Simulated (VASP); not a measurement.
# Tl (P6_3/mmc) in VASP: notebook

Aim: see how the results for Tl move with the level of theory and the settings. Levels: PBEsol, BLYP+D3(BJ), PBEsol+D3(BJ), PBEsol+D4. Tasks: relaxation of cell and atoms, single point.

All numbers are computed with VASP 6.6.1; they aren't measurements. Logs are shortened: lines on timing, memory, paths and dates and some standing lists are left out, and cuts for length are marked.

### Step 1. The cell of the first run

The structure is hexagonal, space group P6_3/mmc (No. 194). Conventional cell: a = 3.479 Å, b = 3.479 Å, c = 5.562 Å, α = 90.00°, β = 90.00°, γ = 120.00°. Tl (site symmetry -6m2) has 12 Tl at 3.43 to 3.48 Å within 4.5 Å.

### Step 2. Relaxation of cell and atoms, PBEsol (29.15 Å³/atom)

POSCAR reads:

```
Tl
1.0
    3.4788880842      0.0000000000      0.0000000000
   -1.7394440421      3.0128054579      0.0000000000
    0.0000000000      0.0000000000      5.5615904703
Tl
2
Direct
    0.6666666667      0.3333333333      0.7500000000
    0.3333333333      0.6666666667      0.2500000000
```

INCAR.step1 reads:

```
ALGO     = Normal         # electronic algorithm
EDIFF    = 1E-7           # SCF threshold, eV
EDIFFG   = -0.002         # ionic threshold
ENCUT    = 610            # plane-wave cutoff, eV
GGA      = PS             # functional
GGA_COMPAT= F            
IBRION   = 2              # ionic algorithm
ISIF     = 3              # what is computed and relaxed
ISMEAR   = 1              # smearing method
LASPH    = T              # aspherical terms in the spheres
LCHARG   = F              # write CHGCAR
LREAL    = F              # projectors in reciprocal space
LWAVE    = F              # write WAVECAR
NELM     = 120            # most SCF steps
NELMIN   = 4            
NSW      = 80             # ionic steps
POTIM    = 0.5            # step
PREC     = Accurate       # precision mode
SIGMA    = 0.05           # smearing width, eV
```

INCAR.step4 reads:

```
ALGO     = Normal         # electronic algorithm
EDIFF    = 1E-7           # SCF threshold, eV
ENCUT    = 610            # plane-wave cutoff, eV
GGA      = PS             # functional
GGA_COMPAT= F            
ISIF     = 2              # what is computed and relaxed
ISMEAR   = 1              # smearing method
LASPH    = T              # aspherical terms in the spheres
LCHARG   = F              # write CHGCAR
LREAL    = F              # projectors in reciprocal space
LWAVE    = F              # write WAVECAR
NELM     = 120            # most SCF steps
PREC     = Accurate       # precision mode
SIGMA    = 0.05           # smearing width, eV
```

KPOINTS reads:

```
Automatic mesh
0
Gamma
  12 12 7
  0 0 0
```

Potentials or basis: VASP PAW PBE potentials, release 64 (Tl_d).

Started as:

```bash
$ cat potpaw_PBE.64/Tl_d/POTCAR > POTCAR
$ cp INCAR.step1 INCAR
$ cp POSCAR.step1 POSCAR
$ mpirun -np 1 vasp_std > vasp.out
$ cp CONTCAR POSCAR
$ mpirun -np 1 vasp_std > vasp.out
$ cp CONTCAR POSCAR
$ mpirun -np 1 vasp_std > vasp.out
$ cp CONTCAR POSCAR
$ cp INCAR.step4 INCAR
$ mpirun -np 1 vasp_std > vasp.out
```

OUTCAR:

```text
EDIFF = 1E-7
   ENCUT = 610
   GGA = PS
   ISIF = 2
   ISMEAR = 1
   LASPH = T
   LREAL = F
   NELM = 120
   PREC = Accurate

 ion  position               nearest neighbor table
   1  0.667  0.333  0.750-   2 3.37   2 3.37   2 3.37   2 3.37   2 3.37   2 3.37
   2  0.333  0.667  0.250-   1 3.37   1 3.37   1 3.37   1 3.37   1 3.37   1 3.37

  LATTYP: Found a hexagonal cell.
 ALAT       =     3.5138368764
 C/A-ratio  =     1.5282004074

  Lattice vectors:

 A1 = (   3.5138368764,   0.0000000000,   0.0000000000)
 A2 = (  -1.7569184382,   3.0430719998,   0.0000000000)
 A3 = (   0.0000000000,  -0.0000000000,   5.3698469460)

Analysis of symmetry for initial positions (statically):
=====================================================================
 Subroutine PRICEL returns:
 Original cell was already a primitive cell.

 Routine SETGRP: Setting up the symmetry group for a
 hexagonal supercell.

 Subroutine GETGRP returns: Found 24 space group operations
 (whereof 12 operations were pure point group operations)
 out of a pool of 24 trial point group operations.

The static configuration has the point symmetry D_3d.
 The point group associated with its full space group is D_6h.

Analysis of symmetry for dynamics (positions and initial velocities):
=====================================================================
 Subroutine PRICEL returns:
 Original cell was already a primitive cell.

 Routine SETGRP: Setting up the symmetry group for a
 hexagonal supercell.

 Subroutine GETGRP returns: Found 24 space group operations
 (whereof 12 operations were pure point group operations)
 out of a pool of 24 trial point group operations.

The dynamic configuration has the point symmetry D_3d.
 The point group associated with its full space group is D_6h.

 Subroutine INISYM returns: Found 24 space group operations
 (whereof 12 operations are pure point group operations),
 and found     1 'primitive' translations

----------------------------------------------------------------------------------------

                                     Primitive cell

  volume of cell :      57.4190

  direct lattice vectors                    reciprocal lattice vectors
     3.513836876  0.000000000  0.000000000     0.284589193  0.164307647  0.000000000
    -1.756918438  3.043072000  0.000000000     0.000000000  0.328615294  0.000000000
     0.000000000 -0.000000000  5.369846946     0.000000000  0.000000000  0.186225047

  length of vectors
     3.513836876  3.513836876  5.369846946     0.328615294  0.328615294  0.186225047

  position of ions in fractional coordinates (direct lattice)
     0.666666667  0.333333333  0.750000000
     0.333333333  0.666666667  0.250000000

  ion indices of the primitive-cell ions
   primitive index   ion index
                 1           1
                 2           2

----------------------------------------------------------------------------------------

 KPOINTS: Automatic mesh

Automatic generation of k-mesh.
 Grid dimensions read from file:
 generate k-points for:   12   12    7

 Generating k-lattice:

  Cartesian coordinates                     Fractional coordinates (reciprocal lattice)
     0.023715766  0.013692304  0.000000000     0.083333333 -0.000000000  0.000000000
     0.000000000  0.027384608  0.000000000     0.000000000  0.083333333  0.000000000
     0.000000000  0.000000000  0.026603578     0.000000000  0.000000000  0.142857143

  Length of vectors
     0.027384608  0.027384608  0.026603578

  Shift w.r.t. Gamma in fractional coordinates (k-lattice)
     0.000000000  0.000000000  0.000000000

 Subroutine IBZKPT returns following result:
 ===========================================

 Found     76 irreducible k-points:

 Following reciprocal coordinates:
            Coordinates               Weight
  0.000000  0.000000  0.000000      1.000000
  0.083333 -0.000000  0.000000      6.000000
  0.166667 -0.000000  0.000000      6.000000
  0.250000  0.000000  0.000000      6.000000
  0.333333  0.000000  0.000000      6.000000
  0.416667  0.000000  0.000000      6.000000
[... 16 lines left out ...]
  0.250000  0.000000  0.142857     12.000000
  0.333333  0.000000  0.142857     12.000000
 [... further k-points ...]
   k-points           NKPTS =     76   k-points in BZ     NKDIM =     76   number of bands    NBANDS=     17
   number of dos      NEDOS =    301   number of ions     NIONS =      2
   total plane-waves  NPLWV =  37632
   dimension x,y,z NGX =    28 NGY =   28 NGZ =   48
   dimension x,y,z NGXF=    56 NGYF=   56 NGZF=   96
   ions per type =               2
   NGX,Y,Z   is equivalent  to a cutoff of  13.25, 13.25, 14.86 a.u.
   NGXF,Y,Z  is equivalent  to a cutoff of  26.49, 26.49, 29.72 a.u.
 SYSTEM =  unknown system
   PREC   = accura    normal or accurate (medium, high low for compatibility)
   ISTART =      0    job   : 0-new  1-cont  2-samecut
   ICHARG =      2    charge: 1-file 2-atom 10-const
   ISPIN  =      1    spin polarized calculation?
   LNONCOLLINEAR =      F non collinear calculations
   LSORBIT =      F    spin-orbit coupling
   LASPH  =      T    aspherical Exc in radial PAW
   ENCUT  =  610.0 eV  44.83 Ry    6.70 a.u.   7.08  7.08 10.81*2*pi/ulx,y,z
   NELM   =    120;   NELMIN=  2; NELMDL=  0     # of ELM steps
   EDIFF  = 0.1E-06   stopping-criterion for ELM
   LREAL  =      F    real-space projection
   EDIFFG = 0.1E-05   stopping-criterion for IOM
   NSW    =      0    number of steps for IOM
   IBRION =     -1    ionic relax: 0-MD 1-quasi-New 2-CG
   NFREE  =      0    steps in history (QN), initial steepest desc. (CG)
   ISIF   =      2    stress and relaxation
   ISYM   =      2    0-nonsym 1-usesym 2-fastsym
   POTIM  = 0.5000    time-step for ionic-motion
   TEBEG  =    0.0;   TEEND  =   0.0 temperature during run

   SCALEE = 1.0000    scale energy and forces
   PSTRESS=    0.0 pullay stress
   NELECT =      26.0000    total number of electrons
   NUPDOWN=      -1.0000    fix difference up-down
   EMIN   =  10.00;   EMAX   =-10.00  energy-range for DOS
   EFERMI =   0.00;   METHOD = LEGACY
   ISMEAR =     1;   SIGMA  =   0.05  broadening in eV -4-tet -1-fermi 0-gaus
   EFERMI_NEDOS =   21; number of points for ismear=-14 and -15
   IALGO  =     38    algorithm
   IMIX   =      4    mixing-type and parameters
     AMIX     =   0.40;   BMIX     =  1.00
     AMIX_MAG =   1.60;   BMIX_MAG =  1.00
  volume/ion in A,a.u.               =      28.71       193.74
  Fermi-wavevector in a.u.,A,eV,Ry     =   1.257131  2.375634 21.502369  1.580380
  Thomas-Fermi vector in A             =   2.390806
   LORBIT       =      0    0 simple, 1 ext, 2 COOP (PROOUT), +10 PAW based schemes
   GGA     = PS    functional components
   LHFCALC =     F    Hartree Fock is set to
   AEXX    =    0.0000 exact exchange contribution
   IVDW    =     0    specifies the selected vdW correction
   LEPSILON=     F    determine dielectric tensor
   LRPA    =     F    only Hartree local field effects (RPA)

   CSHIFT  =0.1000    complex shift for real part using Kramers Kronig

   OMEGAMAX=  -1.0    maximum frequency
 non-spin polarized calculation
 Methfessel and Paxton  Order N= 1 SIGMA  =   0.05
  energy-cutoff  :      610.00
  volume of cell :       57.42
 maximum number of plane-waves:      1986
   NGX = 15   NGY = 15   NGZ = 21

 number of electron      25.9999997 magnetization

 Free energy of the ion-electron system (eV)
  ---------------------------------------------------
  ext. energy  EPLUGINS =         0.00000000
  ---------------------------------------------------
  free energy    TOTEN  =        -5.26377900 eV

  energy without entropy =       -5.26326654  energy(sigma->0) =       -5.26360818

 E-fermi :   6.3655     XC(G=0): -10.3441

 val. band max:        6.3651549669   @ k =   0.2500   0.2500   0.2857
 cond. band min:       6.3712164247   @ k =   0.2500   0.1667   0.4286
 fundamental gap:      0.0060614578
 Fermi energy:         6.3654899559

 k-point     1 :       0.0000    0.0000    0.0000
  band No.  band energies     occupation
      1      -5.3970      2.00000
      2      -5.1368      2.00000
      3      -5.1368      2.00000
      4      -5.1166      2.00000
      5      -5.0826      2.00000
      6      -5.0826      2.00000
[... 9 lines left out ...]
     16      15.9427      0.00000
     17      15.9460      0.00000

 k-point     2 :       0.0833   -0.0000    0.0000
  band No.  band energies     occupation
      1      -5.3774      2.00000
      2      -5.1785      2.00000
      3      -5.1100      2.00000
      4      -5.0972      2.00000
      5      -5.0965      2.00000
      6      -5.0755      2.00000
[... 9 lines left out ...]
     16      14.8675      0.00000
     17      16.3265      0.00000

 k-point     3 :       0.1667   -0.0000    0.0000
  band No.  band energies     occupation
      1      -5.3552      2.00000
      2      -5.2062      2.00000
      3      -5.1413      2.00000
      4      -5.1322      2.00000
      5      -5.0774      2.00000
      6      -5.0362      2.00000
[... 9 lines left out ...]
     16      13.5157      0.00000
     17      16.0062      0.00000

 k-point     4 :       0.2500    0.0000    0.0000
  band No.  band energies     occupation
      1      -5.3912      2.00000
      2      -5.2114      2.00000
      3      -5.2025      2.00000
      4      -5.1766      2.00000
      5      -5.0568      2.00000
      6      -4.9346      2.00000
[... 9 lines left out ...]
     16      11.7312      0.00000
     17      14.2769      0.00000

 k-point     5 :       0.3333    0.0000    0.0000
  band No.  band energies     occupation
      1      -5.4481      2.00000
      2      -5.2905      2.00000
      3      -5.2238      2.00000
      4      -5.2175      2.00000
      5      -5.0052      2.00000
      6      -4.9044      2.00000
[... 9 lines left out ...]
     16      10.4613      0.00000
     17      12.5262      0.00000

 k-point     6 :       0.4167    0.0000    0.0000
  band No.  band energies     occupation
      1      -5.4914      2.00000
      2      -5.3520      2.00000
      3      -5.2502      2.00000
      4      -5.2458      2.00000
      5      -4.9641      2.00000
      6      -4.9374      2.00000
[... 9 lines left out ...]
     16       9.9829      0.00000
     17      11.0041      0.00000
[... 281 lines left out ...]
 k-point    21 :       0.0833   -0.0000    0.1429
  band No.  band energies     occupation
      1      -5.3609      2.00000
      2      -5.1911      2.00000
      3      -5.1624      2.00000
      4      -5.1289      2.00000
      5      -5.0922      2.00000
      6      -5.0669      2.00000
[... 9 lines left out ...]
     16      14.7760      0.00000
     17      16.1043      0.00000

 k-point    22 :       0.1667   -0.0000    0.1429
  band No.  band energies     occupation
      1      -5.3450      2.00000
      2      -5.1980      2.00000
      3      -5.1706      2.00000
      4      -5.1460      2.00000
      5      -5.0932      2.00000
      6      -4.9977      2.00000
[... 9 lines left out ...]
     16      13.1625      0.00000
     17      15.2653      0.00000

 k-point    23 :       0.2500    0.0000    0.1429
  band No.  band energies     occupation
      1      -5.3824      2.00000
      2      -5.2527      2.00000
      3      -5.1772      2.00000
      4      -5.1646      2.00000
      5      -5.0624      2.00000
      6      -4.9330      2.00000
[... 9 lines left out ...]
     16      11.3573      0.00000
     17      14.3262      0.00000

 k-point    24 :       0.3333    0.0000    0.1429
  band No.  band energies     occupation
      1      -5.4354      2.00000
      2      -5.3353      2.00000
      3      -5.1954      2.00000
      4      -5.1913      2.00000
      5      -5.0116      2.00000
      6      -4.9625      2.00000
[... 9 lines left out ...]
     16      10.6159      0.00000
     17      13.0989      0.00000

 [... further k-points ...]

------------------------ aborting loop because EDIFF is reached ----------------------------------------

  FORCE on cell =-STRESS in cart. coord.  units (eV):
  Direction    XX          YY          ZZ          XY          YZ          ZX
  --------------------------------------------------------------------------------------
  -------------------------------------------------------------------------------------
  Total        0.0026054      0.0026054      0.0003491      0.0000000     -0.0000000      0.0000000
  in kB        0.0726990      0.0726990      0.0097419      0.0000000     -0.0000000      0.0000000
  external PRESSURE =       0.0517133 kB  Pullay stress =       0.0000000 kB

 VOLUME and BASIS-vectors are now :
 -----------------------------------------------------------------------------
  energy-cutoff  :      610.00
  volume of cell :       57.42
      direct lattice vectors                 reciprocal lattice vectors
     3.513836876  0.000000000  0.000000000     0.284589193  0.164307647  0.000000000
    -1.756918438  3.043072000  0.000000000     0.000000000  0.328615294  0.000000000
     0.000000000 -0.000000000  5.369846946     0.000000000  0.000000000  0.186225047

 POSITION                                       TOTAL-FORCE (eV/Angst)
 -----------------------------------------------------------------------------------
      1.75692      1.01436      4.02739        -0.000000     -0.000000      0.000000
     -0.00000      2.02871      1.34246         0.000000      0.000000      0.000000
 -----------------------------------------------------------------------------------
    total drift:                               -0.000000      0.000000      0.000000

  FREE ENERGIE OF THE ION-ELECTRON SYSTEM (eV)
  ---------------------------------------------------
  free  energy   TOTEN  =        -5.2637789997 eV

  energy  without entropy=       -5.2632665386  energy(sigma->0) =       -5.26360818
```

Run time: 4.9 min. Hardware: 1 thread of Intel Xeon 6975P-C (Granite Rapids), shared host; peak memory 0.24 GiB.

What came out:

| Item | Value |
| --- | --- |
| Free energy | -5.2638 eV |
| Relaxed volume | 28.71 Å³/atom |
| Relaxed cell | a = 3.514 Å, b = 3.514 Å, c = 5.370 Å, α = 90.00°, β = 90.00°, γ = 120.00° |
| Space group after relaxing (to 0.1 Å) | P6_3/mmc (No. 194) |
| Energy gained by relaxing | 5.0 meV/atom |
| Ionic steps | 15 |
| Pressure after relaxing | 0.0 GPa |
| Band gap on the k mesh | zero (bands 13 and 14 overlap by 4.78 eV) |

The path:
| step | energy change (eV) | largest force (eV/Å) | pressure (GPa) | volume (Å³) |
| --- | --- | --- | --- | --- |
| 1 | 0.0000 | 0.0000 | -0.72 | 58.29 |
| 2 | -0.0060 | 0.0000 | -0.02 | 57.19 |
| 3 | -0.0067 | 0.0000 | 0.31 | 56.73 |
| 4 | -0.0087 | 0.0000 | 0.21 | 56.95 |
| 5 | -0.0095 | 0.0000 | 0.16 | 57.10 |
| 6 | -0.0098 | 0.0000 | 0.03 | 57.41 |
| 7 | -0.0099 | 0.0000 | 0.10 | 57.28 |
| 8 | -0.0099 | 0.0000 | 0.08 | 57.31 |
| 9 | -0.0099 | 0.0000 | -0.02 | 57.47 |
| 10 | -0.0099 | 0.0000 | 0.00 | 57.43 |
| 11 | -0.0099 | 0.0000 | 0.00 | 57.43 |
| 12 | -0.0099 | 0.0000 | 0.00 | 57.42 |
| 13 | -0.0099 | 0.0000 | 0.02 | 57.41 |
| 14 | -0.0099 | 0.0000 | 0.00 | 57.42 |
| 15 | -0.0099 | 0.0000 | 0.01 | 57.42 |

Final structure:
```xyz
2
Lattice="3.5138 0.0000 0.0000 -1.7569 3.0431 0.0000 0.0000 0.0000 5.3698" Properties=species:S:1:pos:R:3 pbc="T T T"
Tl    1.7569    1.0144    4.0274
Tl    0.0000    2.0287    1.3425
```

Caveat: the PAW data sets were made with another functional, which shifts forces and pressure a little; spin-orbit coupling is left out, which moves the levels of the heavy elements.

### Step 3. Single point, BLYP+D3(BJ), non-collinear spin, zero start, spin-orbit coupling (27.43 Å³/atom)

This run uses another cell than the first one, of 27.43 Å³/atom.

INCAR reads:

```
SYSTEM = Tl
AGGAC = 1.0
AGGAX = 1.0
ALDAC = 0.0
ALDAX = 1.0
ALGO = Normal
EDIFF = 1E-7
ENCUT = 520
GGA = B5
GGA_COMPAT = .FALSE.
ISIF = 2
ISMEAR = 1
IVDW = 12
LASPH = .TRUE.
LCHARG = .FALSE.
LNONCOLLINEAR = .TRUE.
LORBIT = 11
LORBMOM = .TRUE.
LREAL = .FALSE.
LSORBIT = .TRUE.
LWAVE = .FALSE.
MAGMOM = 0 0 0 0 0 0
NBANDS = 38
NELM = 150
PREC = Accurate
SIGMA = 0.025
VDW_A1 = 0.4298
VDW_A2 = 4.2359
VDW_S6 = 1.0
VDW_S8 = 2.6996
```

KPOINTS reads:

```
k-points
0
G
  9 9 5
  0 0 0
```

POSCAR reads:

```
Tl
1.0
    3.4092915716      0.0000000000      0.0000000000
   -1.7046457858      2.9525331099      0.0000000000
    0.0000000000      0.0000000000      5.4503286843
Tl
2
Direct
    0.6666666667      0.3333333333      0.7500000000
    0.3333333333      0.6666666667      0.2500000000
```

Potentials or basis: VASP PAW PBE potentials, release 64 (Tl_d).

Started as:

```bash
$ cat potpaw_PBE.64/Tl_d/POTCAR > POTCAR
$ mpirun -np 1 vasp_ncl > vasp.out
```

It took 2.7 min on 1 thread of Intel Xeon Platinum 8259CL at 2.50GHz (Skylake/Cascade Lake), shared host; peak memory 0.36 GiB.

The run converged. Its results:

| Property | Result |
| --- | --- |
| Free energy | -5.4121 eV |
| Pressure | 3.8 GPa |
| Net moment | 0.00 μB per cell |
| Valence electrons inside the program's atomic spheres | Tl 11.28 |
| Dispersion energy per atom | -0.884 eV |

Stress tensor (GPa, compression positive):
```
3.41 0.00 0.00
0.00 3.41 0.00
0.00 0.00 4.67
```

Moments on the atoms (μB; x, y, z):
```
Tl  0.00 0.00 0.00
Tl  0.00 0.00 0.00
```

Caveat: three body term missing; the cell stands under pressure; the PAW data sets were made with another functional, which shifts forces and pressure a little.

(Continued in part 2 of 2.)

The gap in the log of VASP goes by the Fermi energy; the results here count the filled bands.